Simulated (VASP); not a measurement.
# TiO (P-6m2) in VASP: notebook

The runs below take TiO through single point, with PBEsol.

Program: VASP 6.6.1. These are calculated values, not measurements. Logs are shortened: lines on timing, memory, paths and dates and some standing lists are left out, and cuts for length are marked.

## (1) The cell of the first run

The structure is hexagonal, space group P-6m2 (No. 187). Conventional cell: a = 2.696 Å, b = 2.696 Å, c = 3.129 Å, α = 90.00°, β = 90.00°, γ = 120.00°. Ti (site symmetry -6m2) has 6 O at 2.21 Å and 6 Ti at 2.70 Å within 2.9 Å. O (site symmetry -6m2) has 6 Ti at 2.21 Å and 6 O at 2.70 Å within 2.9 Å.

## (2) Single point, PBEsol

Contents of INCAR:

```
SYSTEM = TiO
PREC = Accurate
ENCUT = 520
EDIFF = 1E-7
ISMEAR = 0
SIGMA = 0.15
LREAL = .FALSE.
LASPH = .TRUE.
NELM = 100
ALGO = Normal
ISIF = 2
LWAVE = .FALSE.
LCHARG = .FALSE.
GGA = PS
NBANDS = 16
```

Contents of KPOINTS:

```
regular mesh
0
G
  18 18 16
  0 0 0
```

Contents of POSCAR:

```
TiO
1.0
    2.6956000000      0.0000000000      0.0000000000
   -1.3478000000      2.3344580784      0.0000000000
    0.0000000000      0.0000000000      3.1290000000
Ti O
1 1
Direct
    0.6666666667      0.3333333333      0.0000000000
    0.0000000000      0.0000000000      0.5000000000
```

Potentials or basis: VASP PAW PBE potentials, release 64 (Ti_sv, O).

Launch:

```console
$ cat potpaw_PBE.64/Ti_sv/POTCAR potpaw_PBE.64/O/POTCAR > POTCAR
$ mpirun -np 1 vasp_std > vasp.out
```

OUTCAR:

```text
SYSTEM = TiO
   PREC = Accurate
   ENCUT = 520
   EDIFF = 1E-7
   ISMEAR = 0
   LREAL = .FALSE.
   LASPH = .TRUE.
   NELM = 100
   ISIF = 2
   GGA = PS

 ion  position               nearest neighbor table
   1  0.667  0.333  0.000-   2 2.21   2 2.21   2 2.21   2 2.21   2 2.21   2 2.21
   2  0.000  0.000  0.500-   1 2.21   1 2.21   1 2.21   1 2.21   1 2.21   1 2.21

  LATTYP: Found a hexagonal cell.
 ALAT       =     2.6956000000
 C/A-ratio  =     1.1607805312

  Lattice vectors:

 A1 = (   2.6956000000,   0.0000000000,   0.0000000000)
 A2 = (  -1.3478000000,   2.3344580784,   0.0000000000)
 A3 = (   0.0000000000,   0.0000000000,   3.1290000000)

Analysis of symmetry for initial positions (statically):
=====================================================================
 Subroutine PRICEL returns:
 Original cell was already a primitive cell.

 Routine SETGRP: Setting up the symmetry group for a
 hexagonal supercell.

 Subroutine GETGRP returns: Found 12 space group operations
 (whereof 12 operations were pure point group operations)
 out of a pool of 24 trial point group operations.

The static configuration has the point symmetry D_3h.

Analysis of symmetry for dynamics (positions and initial velocities):
=====================================================================
 Subroutine PRICEL returns:
 Original cell was already a primitive cell.

 Routine SETGRP: Setting up the symmetry group for a
 hexagonal supercell.

 Subroutine GETGRP returns: Found 12 space group operations
 (whereof 12 operations were pure point group operations)
 out of a pool of 24 trial point group operations.

The dynamic configuration has the point symmetry D_3h.

 Subroutine INISYM returns: Found 12 space group operations
 (whereof 12 operations are pure point group operations),
 and found     1 'primitive' translations

----------------------------------------------------------------------------------------

                                     Primitive cell

  volume of cell :      19.6901

  direct lattice vectors                    reciprocal lattice vectors
     2.695600000  0.000000000  0.000000000     0.370974922  0.214182471  0.000000000
    -1.347800000  2.334458078  0.000000000     0.000000000  0.428364942  0.000000000
     0.000000000  0.000000000  3.129000000     0.000000000  0.000000000  0.319590924

  length of vectors
     2.695600000  2.695600000  3.129000000     0.428364942  0.428364942  0.319590924

  position of ions in fractional coordinates (direct lattice)
     0.666666667  0.333333333  0.000000000
     0.000000000  0.000000000  0.500000000

  ion indices of the primitive-cell ions
   primitive index   ion index
                 1           1
                 2           2

----------------------------------------------------------------------------------------

 KPOINTS: regular mesh

Automatic generation of k-mesh.
 Grid dimensions read from file:
 generate k-points for:   18   18   16

 Generating k-lattice:

  Cartesian coordinates                     Fractional coordinates (reciprocal lattice)
     0.020609718  0.011899026  0.000000000     0.055555556  0.000000000  0.000000000
     0.000000000  0.023798052  0.000000000     0.000000000  0.055555556  0.000000000
     0.000000000  0.000000000  0.019974433     0.000000000  0.000000000  0.062500000

  Length of vectors
     0.023798052  0.023798052  0.019974433

  Shift w.r.t. Gamma in fractional coordinates (k-lattice)
     0.000000000  0.000000000  0.000000000

 Subroutine IBZKPT returns following result:
 ===========================================

 Found    333 irreducible k-points:

 Following reciprocal coordinates:
            Coordinates               Weight
  0.000000  0.000000  0.000000      1.000000
  0.055556  0.000000  0.000000      6.000000
  0.111111  0.000000  0.000000      6.000000
  0.166667  0.000000  0.000000      6.000000
  0.222222  0.000000  0.000000      6.000000
  0.277778  0.000000  0.000000      6.000000
[... 16 lines left out ...]
  0.333333  0.111111  0.000000     12.000000
  0.388889  0.111111  0.000000     12.000000
 [... further k-points ...]
   k-points           NKPTS =    333   k-points in BZ     NKDIM =    333   number of bands    NBANDS=     16
   number of dos      NEDOS =    301   number of ions     NIONS =      2
   total plane-waves  NPLWV =   9600
   dimension x,y,z NGX =    20 NGY =   20 NGZ =   24
   dimension x,y,z NGXF=    40 NGYF=   40 NGZF=   48
   ions per type =               1   1
   NGX,Y,Z   is equivalent  to a cutoff of  12.33, 12.33, 12.75 a.u.
   NGXF,Y,Z  is equivalent  to a cutoff of  24.67, 24.67, 25.50 a.u.
 SYSTEM =  TiO
   PREC   = accura    normal or accurate (medium, high low for compatibility)
   ISTART =      0    job   : 0-new  1-cont  2-samecut
   ICHARG =      2    charge: 1-file 2-atom 10-const
   ISPIN  =      1    spin polarized calculation?
   LNONCOLLINEAR =      F non collinear calculations
   LSORBIT =      F    spin-orbit coupling
   LASPH  =      T    aspherical Exc in radial PAW
   ENCUT  =  520.0 eV  38.22 Ry    6.18 a.u.   5.01  5.01  5.82*2*pi/ulx,y,z
   NELM   =    100;   NELMIN=  2; NELMDL= -5     # of ELM steps
   EDIFF  = 0.1E-06   stopping-criterion for ELM
   LREAL  =      F    real-space projection
   EDIFFG = 0.1E-05   stopping-criterion for IOM
   NSW    =      0    number of steps for IOM
   IBRION =     -1    ionic relax: 0-MD 1-quasi-New 2-CG
   NFREE  =      0    steps in history (QN), initial steepest desc. (CG)
   ISIF   =      2    stress and relaxation
   ISYM   =      2    0-nonsym 1-usesym 2-fastsym
   POTIM  = 0.5000    time-step for ionic-motion
   TEBEG  =    0.0;   TEEND  =   0.0 temperature during run
   PSTRESS=    0.0 pullay stress
   NELECT =      18.0000    total number of electrons
   NUPDOWN=      -1.0000    fix difference up-down
   EMIN   =  10.00;   EMAX   =-10.00  energy-range for DOS
   EFERMI =   0.00;   METHOD = LEGACY
   ISMEAR =     0;   SIGMA  =   0.15  broadening in eV -4-tet -1-fermi 0-gaus
   EFERMI_NEDOS =   21; number of points for ismear=-14 and -15
   IALGO  =     38    algorithm
   IMIX   =      4    mixing-type and parameters
     AMIX     =   0.40;   BMIX     =  1.00
     AMIX_MAG =   1.60;   BMIX_MAG =  1.00
  volume/ion in A,a.u.               =       9.85        66.44
  Fermi-wavevector in a.u.,A,eV,Ry     =   1.588851  3.002494 34.347214  2.524449
  Thomas-Fermi vector in A             =   2.687791
   LORBIT       =      0    0 simple, 1 ext, 2 COOP (PROOUT), +10 PAW based schemes
   GGA     = PS    functional components
   LHFCALC =     F    Hartree Fock is set to
   AEXX    =    0.0000 exact exchange contribution
   IVDW    =     0    specifies the selected vdW correction
   LEPSILON=     F    determine dielectric tensor
   LRPA    =     F    only Hartree local field effects (RPA)
 non-spin polarized calculation
 Gauss-broadening in eV      SIGMA  =   0.15
  energy-cutoff  :      520.00
  volume of cell :       19.69
 maximum number of plane-waves:       543
 NGX is ok and might be reduce to    20
   NGX =  9   NGY =  9   NGZ = 11

 number of electron      18.0000007 magnetization

 Free energy of the ion-electron system (eV)
  ---------------------------------------------------
  ext. energy  EPLUGINS =         0.00000000
  ---------------------------------------------------
  free energy    TOTEN  =       -18.37851905 eV

  energy without entropy =      -18.37777264  energy(sigma->0) =      -18.37814584

 E-fermi :  10.4736     XC(G=0): -13.0136

 val. band max:       10.4024689775   @ k =   0.3333   0.3333   0.0625
 cond. band min:      10.6004422077   @ k =   0.3333   0.3333   0.0000
 fundamental gap:      0.1979732302
 Fermi energy:        10.4735938659

 k-point     1 :       0.0000    0.0000    0.0000
  band No.  band energies     occupation
      1     -46.8829      2.00000
      2     -23.2673      2.00000
      3     -22.6186      2.00000
      4     -22.6186      2.00000
      5     -10.4860      2.00000
      6       5.0802      2.00000
[... 8 lines left out ...]
     15      24.4806      0.00000
     16      26.6573      0.00000

 k-point     2 :       0.0556    0.0000    0.0000
  band No.  band energies     occupation
      1     -46.8769      2.00000
      2     -23.2618      2.00000
      3     -22.6542      2.00000
      4     -22.6260      2.00000
      5     -10.4431      2.00000
      6       5.0433      2.00000
[... 8 lines left out ...]
     15      24.5152      0.00000
     16      26.5792      0.00000

 k-point     3 :       0.1111    0.0000    0.0000
  band No.  band energies     occupation
      1     -46.8594      2.00000
      2     -23.2460      2.00000
      3     -22.7558      2.00000
      4     -22.6470      2.00000
      5     -10.3185      2.00000
      6       4.9396      2.00000
[... 8 lines left out ...]
     15      24.6047      0.00000
     16      26.3857      0.00000

 k-point     4 :       0.1667    0.0000    0.0000
  band No.  band energies     occupation
      1     -46.8325      2.00000
      2     -23.2216      2.00000
      3     -22.9090      2.00000
      4     -22.6791      2.00000
      5     -10.1249      2.00000
      6       4.7872      2.00000
[... 8 lines left out ...]
     15      24.7152      0.00000
     16      26.1689      0.00000
[... 324 lines left out ...]
 k-point    22 :       0.2778    0.1111    0.0000
  band No.  band energies     occupation
      1     -46.7210      2.00000
      2     -23.4553      2.00000
      3     -23.1214      2.00000
      4     -22.8654      2.00000
      5      -9.2883      2.00000
      6       3.2345      2.00000
[... 8 lines left out ...]
     15      24.4934      0.00000
     16      26.0972      0.00000

 k-point    23 :       0.3333    0.1111    0.0000
  band No.  band energies     occupation
      1     -46.6950      2.00000
      2     -23.5772      2.00000
      3     -23.0981      2.00000
      4     -22.9069      2.00000
      5      -9.0810      2.00000
      6       2.8323      2.00000
[... 8 lines left out ...]
     15      23.9468      0.00000
     16      25.8265      0.00000

 k-point    24 :       0.3889    0.1111    0.0000
  band No.  band energies     occupation
      1     -46.6779      2.00000
      2     -23.6559      2.00000
      3     -23.0829      2.00000
      4     -22.9338      2.00000
      5      -8.9418      2.00000
      6       2.5749      2.00000
[... 8 lines left out ...]
     15      23.3613      0.00000
     16      25.7122      0.00000

 [... further k-points ...]

------------------------ aborting loop because EDIFF is reached ----------------------------------------

  FORCE on cell =-STRESS in cart. coord.  units (eV):
  Direction    XX          YY          ZZ          XY          YZ          ZX
  --------------------------------------------------------------------------------------
  -------------------------------------------------------------------------------------
  Total        1.2032110      1.2032110     -6.3578129      0.0000000      0.0000000      0.0000000
  in kB       97.9050961     97.9050960   -517.3342512      0.0000000      0.0000000      0.0000000
  external PRESSURE =    -107.1746864 kB  Pullay stress =       0.0000000 kB

 VOLUME and BASIS-vectors are now :
 -----------------------------------------------------------------------------
  energy-cutoff  :      520.00
  volume of cell :       19.69
      direct lattice vectors                 reciprocal lattice vectors
     2.695600000  0.000000000  0.000000000     0.370974922  0.214182471  0.000000000
    -1.347800000  2.334458078  0.000000000     0.000000000  0.428364942  0.000000000
     0.000000000  0.000000000  3.129000000     0.000000000  0.000000000  0.319590924

 POSITION                                       TOTAL-FORCE (eV/Angst)
 -----------------------------------------------------------------------------------
      1.34780      0.77815      0.00000         0.000000     -0.000000      0.000000
      0.00000      0.00000      1.56450        -0.000000      0.000000      0.000000
 -----------------------------------------------------------------------------------
    total drift:                               -0.000000      0.000000      0.000000

  FREE ENERGIE OF THE ION-ELECTRON SYSTEM (eV)
  ---------------------------------------------------
  free  energy   TOTEN  =       -18.3785190504 eV

  energy  without entropy=      -18.3777726394  energy(sigma->0) =      -18.37814584
```

Wall time 3.4 min (1 thread of AMD EPYC 7R13, shared host); peak memory 0.18 GiB.

What came out:

```yaml
Free_energy: -18.3785 eV
Pressure: -10.7 GPa
```

Stress tensor (GPa, compression positive):
```
  9.79   0.00   0.00
  0.00   9.79   0.00
  0.00   0.00 -51.73
```

Caveat: the PAW data sets were made with another functional, which shifts forces and pressure a little; semilocal functionals often make such compounds metallic where correlation or magnetic order opens a gap, which also shifts bond lengths.

## (3) Single point, PBEsol

This run uses another cell than the first one, of 9.96 Å³/atom, 1.011 times its volume.

Contents of INCAR:

```
SYSTEM = TiO
PREC = Accurate ; ENCUT = 520
EDIFF = 1E-6 ; ISMEAR = 0
SIGMA = 0.15 ; LREAL = .FALSE.
LASPH = .TRUE. ; NELM = 80
ALGO = Normal ; ISIF = 2
LWAVE = .FALSE. ; LCHARG = .FALSE.
GGA = PS ; NBANDS = 16
```

Contents of KPOINTS:

```
Automatic mesh
0
G
  18 18 16
  0 0 0
```

Contents of POSCAR:

```
TiO
1.0
    2.9280000000      0.0000000000      0.0000000000
   -1.4640000000      2.5357223823      0.0000000000
    0.0000000000      0.0000000000      2.6820000000
Ti O
1 1
Direct
    0.6666666667      0.3333333333      0.0000000000
    0.0000000000      0.0000000000      0.5000000000
```

Potentials or basis: VASP PAW PBE potentials, release 64 (Ti_sv, O).

Launch:

```console
$ cat potpaw_PBE.64/Ti_sv/POTCAR potpaw_PBE.64/O/POTCAR > POTCAR
$ mpirun -np 1 vasp_std > vasp.out
```

OUTCAR:

```text
SYSTEM = TiO
   PREC = Accurate
   ENCUT = 520
   EDIFF = 1E-6
   ISMEAR = 0
   LREAL = .FALSE.
   LASPH = .TRUE.
   NELM = 80
   ISIF = 2
   GGA = PS

 ion  position               nearest neighbor table
   1  0.667  0.333  0.000-   2 2.16   2 2.16   2 2.16   2 2.16   2 2.16   2 2.16
   2  0.000  0.000  0.500-   1 2.16   1 2.16   1 2.16   1 2.16   1 2.16   1 2.16

  LATTYP: Found a hexagonal cell.
 ALAT       =     2.9280000000
 C/A-ratio  =     0.9159836066

  Lattice vectors:

[... 645 lines left out ...]

  FORCE on cell =-STRESS in cart. coord.  units (eV):
  Direction    XX          YY          ZZ          XY          YZ          ZX
  --------------------------------------------------------------------------------------
  -------------------------------------------------------------------------------------
  Total       -2.6065944     -2.6065944      1.5892295      0.0000000      0.0000000      0.0000000
  in kB     -209.7261079   -209.7261079    127.8691124      0.0000000      0.0000000      0.0000000
  external PRESSURE =     -97.1943678 kB  Pullay stress =       0.0000000 kB

 VOLUME and BASIS-vectors are now :
 -----------------------------------------------------------------------------
  energy-cutoff  :      520.00
  volume of cell :       19.91
      direct lattice vectors                 reciprocal lattice vectors
     2.928000000  0.000000000  0.000000000     0.341530055  0.197182469  0.000000000
    -1.464000000  2.535722382  0.000000000     0.000000000  0.394364938  0.000000000
     0.000000000  0.000000000  2.682000000     0.000000000  0.000000000  0.372856078

 POSITION                                       TOTAL-FORCE (eV/Angst)
 -----------------------------------------------------------------------------------
      1.46400      0.84524      0.00000        -0.000000     -0.000000      0.000000
      0.00000      0.00000      1.34100         0.000000      0.000000      0.000000
 -----------------------------------------------------------------------------------
    total drift:                               -0.000000      0.000000      0.000000

  FREE ENERGIE OF THE ION-ELECTRON SYSTEM (eV)
  ---------------------------------------------------
  free  energy   TOTEN  =       -18.6135459919 eV

  energy  without entropy=      -18.6120965367  energy(sigma->0) =      -18.61282126
```

Wall time 3.7 min (1 thread of AMD EPYC 7R13, shared host); peak memory 0.19 GiB.

What came out:

```
Free energy            : -18.6135 eV
Pressure               : -9.7 GPa
Band gap on the k mesh : zero (band 9 reaches 11.06 eV, above the bottom of band 10 at 10.86 eV)
```

Stress tensor (GPa, compression positive):
```
-20.97   0.00   0.00
  0.00 -20.97   0.00
  0.00   0.00  12.79
```

Caveat: the PAW data sets were made with another functional, which shifts forces and pressure a little; semilocal functionals often make such compounds metallic where correlation or magnetic order opens a gap, which also shifts bond lengths.

## (4) Single point, PBEsol

This run uses another cell than the first one, of 10.05 Å³/atom, 1.020 times its volume.

Contents of INCAR:

```
PREC = Accurate ; ENCUT = 520
EDIFF = 1E-7 ; ISMEAR = 0
SIGMA = 0.15 ; LREAL = False
LASPH = True ; NELM = 100
ALGO = Normal ; ISIF = 2
LWAVE = False ; LCHARG = False
GGA = PS ; NBANDS = 16
```

Contents of KPOINTS:

```
Automatic mesh
0
Gamma
  18 18 16
```

Contents of POSCAR:

```
TiO
1.0
    2.8816000000      0.0000000000      0.0000000000
   -1.4408000000      2.4955388035      0.0000000000
    0.0000000000      0.0000000000      2.7937580351
Ti O
1 1
Direct
    0.6666666667      0.3333333333      0.0000000000
    0.0000000000      0.0000000000      0.5000000000
```

Launch:

```console
$ cat potpaw_PBE.64/Ti_sv/POTCAR potpaw_PBE.64/O/POTCAR > POTCAR
$ mpirun -np 1 vasp_std > vasp.out
```

Run time: 4.1 min. Hardware: 1 thread of AMD EPYC 7R13, shared host; peak memory 0.19 GiB.

Results (log left out):

```yaml
Free_energy: -18.7059 eV
Pressure: -13.4 GPa
Band_gap_on_the_k_mesh: zero (band 9 reaches 10.83 eV, above the bottom of band 10 at 10.78 eV)
```

Stress tensor (GPa, compression positive):
```
-17.00   0.00   0.00
  0.00 -17.00   0.00
  0.00   0.00  -6.11
```

Levels at points of the mesh, in eV from the Fermi level:
| k point | band 7 | band 8 | band 9 | band 10 | band 11 | band 12 |
| --- | --- | --- | --- | --- | --- | --- |
| (0.00, 0.00, 0.00) | -5.73 | -5.17 | -2.80 | 1.09 | 1.68 | 1.68 |
| (0.50, 0.00, 0.00) | -6.13 | -5.44 | -2.35 | 1.59 | 1.67 | 2.69 |
| (0.00, 0.00, 0.50) | -5.35 | -5.35 | 0.03 | 0.03 | 1.06 | 1.67 |
| (0.50, 0.00, 0.50) | -7.69 | -6.60 | -0.63 | 1.58 | 2.68 | 2.96 |

Caveat: the PAW data sets were made with another functional, which shifts forces and pressure a little; semilocal functionals often make such compounds metallic where correlation or magnetic order opens a gap, which also shifts bond lengths.

## (5) The runs side by side

| cell | gap on the mesh (eV) | pressure (GPa) |
| --- | --- | --- |
| a = 2.696, b = 2.696, c = 3.129 Å, angles 90.0, 90.0, 120.0°, 2 atoms | - | -10.7 |
| a = 2.928, b = 2.928, c = 2.682 Å, angles 90.0, 90.0, 120.0°, 2 atoms | none | -9.7 |
| a = 2.882, b = 2.882, c = 2.794 Å, angles 90.0, 90.0, 120.0°, 2 atoms | none | -13.4 |

Alike in all rows: task single point; level PBEsol; potentials or basis VASP PAW PBE potentials, release 64 (Ti_sv, O); no spin polarisation; k mesh 18 × 18 × 16; cutoff (eV) 520; smearing gaussian 0.15 eV.

Caveats: the PAW data sets were made with another functional, which shifts forces and pressure a little; semilocal functionals often make such compounds metallic where correlation or magnetic order opens a gap, which also shifts bond lengths.

Absolute energies hang on the potentials; compare differences alone.
